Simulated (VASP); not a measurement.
Input of a VASP 6.6.1 run:

File INCAR:

```
SYSTEM = RaB
PREC = Accurate
ENCUT = 520
EDIFF = 1E-7
ISMEAR = 0
SIGMA = 0.05
LREAL = .FALSE.
LASPH = .TRUE.
NELM = 100
ALGO = Normal
ISIF = 2
LWAVE = .FALSE.
LCHARG = .FALSE.
GGA = PS
NBANDS = 14
```

File KPOINTS:

```
Automatic mesh
0
G
  8 8 8
  0 0 0
```

Contents of POSCAR:

```
RaB
1.0
    0.0000000000      3.2602908519      3.2602908519
    3.2602908519      0.0000000000      3.2602908519
    3.2602908519      3.2602908519      0.0000000000
Ra B
1 1
Direct
    0.5000000000      0.5000000000      0.5000000000
    0.0000000000      0.0000000000      0.0000000000
```

Potentials or basis: VASP PAW PBE potentials, release 64 (Ra_sv, B).

Run with:

```console
$ cat potpaw_PBE.64/Ra_sv/POTCAR potpaw_PBE.64/B/POTCAR > POTCAR
$ mpirun -np 1 vasp_std > vasp.out
```

Task: Predict the pressure.

Result: -3.6 GPa.

Task: Estimate the band gap on the k mesh.

Result: Zero (an odd number of electrons rules out a gap without spin polarisation).

Caveat: the cell stands under tension; the PAW data sets were made with another functional, which shifts forces and pressure a little; spin-orbit coupling is left out, which moves the levels of the heavy elements; an odd number of electrons without spin polarisation forces a metal; a magnetic or distorted state may lie lower.

Run time: the PBEsol single point behind this (2 atoms in its input) took 15 s of wall time on one MPI rank of Intel Xeon 6975P-C (Granite Rapids). The host was shared, so the time is rough.
